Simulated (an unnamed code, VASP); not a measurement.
**LaB6: VASP beside the unnamed code**

INCAR

```
SYSTEM = LaB6
PREC     = Accurate       ! precision mode
ENCUT    = 600            ! plane-wave cutoff, eV
EDIFF    = 1E-6           ! SCF threshold, eV
ISMEAR   = -1             ! smearing method
SIGMA    = 0.05           ! smearing width, eV
LREAL    = .FALSE.        ! projectors in reciprocal space
LASPH    = .TRUE.         ! aspherical terms in the spheres
NELM     = 80             ! most SCF steps
ALGO     = Normal         ! electronic algorithm
ISIF     = 3              ! what is computed and relaxed
LWAVE    = .FALSE.        ! write WAVECAR
LCHARG   = .FALSE.        ! write CHGCAR
GGA      = PS             ! functional
IBRION   = 2              ! ionic algorithm
NSW      = 60             ! ionic steps
EDIFFG   = -0.01          ! ionic threshold
```

KPOINTS

```
Automatic mesh
0
G
  7 7 7
  0 0 0
```

The input POSCAR:

```
LaB6
1.0
    4.1570000000      0.0000000000      0.0000000000
    0.0000000000      4.1570000000      0.0000000000
    0.0000000000      0.0000000000      4.1570000000
La B
1 6
Direct
    0.0000000000      0.0000000000      0.0000000000
    0.5000000000      0.5000000000      0.8025000000
    0.5000000000      0.5000000000      0.1975000000
    0.5000000000      0.8025000000      0.5000000000
    0.8025000000      0.5000000000      0.5000000000
    0.5000000000      0.1975000000      0.5000000000
    0.1975000000      0.5000000000      0.5000000000
```

Contents of input.yaml:

```yaml
crystal:
  lattice:
    - [4.157, 0.0, 0.0]
    - [0.0, 4.157, 0.0]
    - [0.0, 0.0, 4.157]
  atoms:
    - { symbol: La, position: [0.0, 0.0, 0.0] }
    - { symbol: B, position: [0.5, 0.5, 0.8025] }
    - { symbol: B, position: [0.5, 0.5, 0.1975] }
    - { symbol: B, position: [0.5, 0.8025, 0.5] }
    - { symbol: B, position: [0.8025, 0.5, 0.5] }
    - { symbol: B, position: [0.5, 0.1975, 0.5] }
    - { symbol: B, position: [0.1975, 0.5, 0.5] }
hamiltonian:
  xc: pbesol
  pseudopotentials: { kind: paw }
kpoints:
  mp_grid: { grid: [7, 7, 7] }
scf:
  occupations: { method: fermi_dirac, width: 0.05 }
output:
  forces: true
  stress: true
  eigenvalues: true
  write_density: true
  write_potential: true
  elf: true
  volumetric_format: npy
relax:
  f_tol: 0.01
  max_steps: 40
  cell: { stress_tol: 0.05 }
```

Alike in both runs: task relaxation of cell and atoms; functional PBEsol; k mesh 7 × 7 × 7; occupations fermi-dirac, width 0.05 eV; no spin polarisation.

|  | VASP | unnamed code |
| --- | --- | --- |
| version | VASP 6.6.1 | unnamed code |
| potentials or method | VASP PAW PBE potentials, release 64 (La, B) | unnamed-code PAW |
| plane-wave cutoff (eV) | 600 | 420 |
| valence electrons in the cell | 29 | 29 |

```csv
,VASP,unnamed code,unnamed code less VASP
"gap on the k mesh at the Fermi level, each at its own relaxed structure (eV)",none,none,-
relaxed volume (Å³/atom),10.07,10.07,-0.003
relaxed length of the cell vector where the two differ most in proportion (Å),4.131,4.131,-0.0004
```

VASP's potentials were made for PBE, not for PBEsol. A gap of «none» marks a metal or a gap that the smearing closes.

Spin-orbit coupling is off throughout. Noted on the unnamed code's run: the plane-wave basis is chosen anew once the cell has moved, so the energies of steps on either side of that aren't comparable.

Run times:

|  | VASP | unnamed code |
| --- | --- | --- |
| wall time | not given | 8.8 s |
| run on | 1 core | 4 threads |
| processor | Intel Xeon Platinum 8259CL (Skylake/Cascade Lake) | AMD EPYC 7R43 (Zen 3) |
| launch command | `mpirun -np 1 vasp_std > vasp.out` | `dft run input.yaml --threads 4 --pin off --max-ram 11264MiB --backend cpu --events-out ev --progress --plain --runs-dir out` |

Each time is that of a single run on a shared host, so it is rough. The unnamed code's time covers its whole relaxation, of 6 steps. The unnamed code was a development build. These times show the scale of the cost.
